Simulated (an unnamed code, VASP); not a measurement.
Zn6O: VASP beside the unnamed code

File INCAR:

```
PREC     = Accurate       # precision mode
ENCUT    = 600            # plane-wave cutoff, eV
EDIFF    = 1E-7           # SCF threshold, eV
ISMEAR   = 0              # smearing method
SIGMA    = 0.1            # smearing width, eV
LREAL    = F              # projectors in reciprocal space
LASPH    = T              # aspherical terms in the spheres
NELM     = 80             # most SCF steps
ALGO     = Normal         # electronic algorithm
ISIF     = 3              # what is computed and relaxed
LWAVE    = F              # write WAVECAR
LCHARG   = F              # write CHGCAR
GGA      = PE             # functional
IBRION   = 2              # ionic algorithm
NSW      = 80             # ionic steps
EDIFFG   = -0.001         # ionic threshold
```

KPOINTS

```
regular mesh
0
Gamma
  12 12 4
```

The input POSCAR:

```
Zn6O
1.0
    2.9982148771      0.0000000000      0.0000000000
   -1.4991074386      2.5965302496      0.0000000000
    0.0000000000      0.0000000000     13.2198941780
Zn O
6 1
Direct
    0.3333333333      0.6666666667      0.2309938268
    0.0000000000      0.0000000000      0.0109330390
    0.0000000000      0.0000000000      0.3790547089
    0.3333333333      0.6666666667      0.5326028874
    0.0000000000      0.0000000000      0.6887364265
    0.3333333333      0.6666666667      0.8470482917
    0.3333333333      0.6666666667      0.0856308196
```

Input for the unnamed code:

```yaml
crystal:
  lattice:
    - [2.9982147728, 0.0, 0.0]
    - [-1.4991073864, 2.5965301592, 0.0]
    - [0.0, 0.0, 13.2198945538]
  atoms:
    - { symbol: Zn, position: [0.3333333333, 0.6666666667, 0.2309938269] }
    - { symbol: Zn, position: [0.0, 0.0, 0.0109330364] }
    - { symbol: Zn, position: [0.0, 0.0, 0.3790547037] }
    - { symbol: Zn, position: [0.3333333333, 0.6666666667, 0.5326028834] }
    - { symbol: Zn, position: [0.0, 0.0, 0.6887364263] }
    - { symbol: Zn, position: [0.3333333333, 0.6666666667, 0.8470482909] }
    - { symbol: O, position: [0.3333333333, 0.6666666667, 0.0856308323] }
basis:
  ecutwfc: 420
kpoints:
  mp_grid: { grid: [12, 12, 4] }
hamiltonian:
  xc: pbe
scf:
  occupations: { method: gaussian, width: 0.1 }
output:
  forces: true
  stress: true
  eigenvalues: true
relax:
  adjacent_minimum: "off"
  f_tol: 0.001
  max_steps: 60
  cell: { stress_tol: 0.01 }
```

Alike in both runs: task relaxation of cell and atoms; functional PBE; k mesh 12 × 12 × 4; occupations gaussian, width 0.1 eV; no spin polarisation.

|  | VASP | unnamed code |
| --- | --- | --- |
| version | VASP 6.6.1 | unnamed code |
| potentials or method | VASP PAW PBE potentials, release 64 (Zn, O) | scalar-relativistic, plane waves, PAW |
| plane-wave cutoff (eV) | 600 | 420 |
| valence electrons in the cell | 78 | 78 |

The unnamed code gave:

| Quantity | Value |
| --- | --- |
| gap on the k mesh at the Fermi level, each at its own relaxed structure (eV) | none |
| relaxed volume (Å³/atom) | 14.70 |
| relaxed length of the cell vector where the two differ most in proportion (Å) | 2.998 |

Problem. Estimate VASP's values.

Solution. gap on the k mesh at the Fermi level, each at its own relaxed structure (eV): none; relaxed volume (Å³/atom): 14.77; relaxed length of the cell vector where the two differ most in proportion (Å): 3.004.

A gap of «none» marks a metal or a gap that the smearing closes.

Run times:

|  | VASP | unnamed code |
| --- | --- | --- |
| wall time | not given | 34 s |
| run on | 1 core | 3 threads |
| processor | Intel Xeon 8259CL | Intel Xeon 6975P-C (Granite Rapids) |
| launch command | `mpirun -np 1 vasp_std > vasp.out` | `dft run input.yaml --threads 3 --pin off --max-ram 7680MiB --backend cpu --events-out ev --progress --plain --runs-dir out` |

Each run was timed once on a shared host, so it is rough. The unnamed code's time covers its whole relaxation, of 4 steps. The unnamed code was a development build. These times show the scale of the cost.
